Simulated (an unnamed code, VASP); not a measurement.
One calculation of Ag3O, two programs

The input INCAR:

```
PREC = Accurate
ENCUT = 520
EDIFF = 1E-6
ISMEAR = 0
SIGMA = 0.1
LREAL = F
LASPH = T
NELM = 60
ALGO = Normal
ISIF = 2
LWAVE = F
LCHARG = F
GGA = PE
NBANDS = 28
```

The input KPOINTS:

```
regular mesh
0
Gamma
  4 4 4
```

Contents of POSCAR:

```
Ag3O
1.0
    0.0000000000      3.5131689100      3.5131689100
    3.5131689100      0.0000000000      3.5131689100
    3.5131689100      3.5131689100      0.0000000000
Ag O
3 1
Direct
    0.7500000000      0.7500000000      0.7500000000
    0.0000000000      0.0000000000      0.0000000000
    0.2500000000      0.2500000000      0.2500000000
    0.5000000000      0.5000000000      0.5000000000
```

Input for the unnamed code:

```yaml
crystal:
  lattice:
    - [0.0, 3.51316891, 3.51316891]
    - [3.51316891, 0.0, 3.51316891]
    - [3.51316891, 3.51316891, 0.0]
  atoms:
    - { symbol: Ag, position: [0.75, 0.75, 0.75] }
    - { symbol: Ag, position: [0.0, 0.0, 0.0] }
    - { symbol: Ag, position: [0.25, 0.25, 0.25] }
    - { symbol: O, position: [0.5, 0.5, 0.5] }
basis:
  ecutwfc: 420
kpoints:
  mp_grid: { grid: [4, 4, 4] }
hamiltonian:
  xc: pbe
scf:
  occupations: { method: gaussian, width: 0.1 }
  lower_state_search: "off"
output:
  forces: true
  stress: true
  eigenvalues: true
```

Alike in both runs: task single point; functional PBE; k mesh 4 × 4 × 4; occupations gaussian, width 0.1 eV; no spin polarisation.

```csv
,VASP,unnamed code
version,VASP 6.6.1,unnamed code
potentials or method,"VASP PAW PBE potentials, release 64 (Ag, O), cutoff 520 eV","scalar-relativistic, plane waves, PAW"
valence electrons in the cell,39,63
```

|  | VASP | unnamed code | unnamed code less VASP |
| --- | --- | --- | --- |
| gap on the k mesh at the Fermi level (eV) | none | none | - |
| pressure (GPa) | -12.6 | -12.5 | +0.04 |

A gap of «none» marks a metal or a gap that the smearing closes. The functional is the same, so the differences come from potentials, cutoffs and numerics. VASP's potentials hold 39 valence electrons a cell and the unnamed code's 63, so a difference there can come from the potentials and not from the codes.

The k mesh is coarse, so the values compare programs but aren't converged.

Run times:

- unnamed code: 1.5 s of wall time on 1 thread of an Arm Neoverse V2, started by `dft run input.yaml --threads 1 --pin off --max-ram 2560MiB --backend cpu --events-out ev --progress --plain --runs-dir out`.

Each time is that of a single run on a shared host, so it is rough. A run may also have computed things that aren't shown. The unnamed code was a development build.
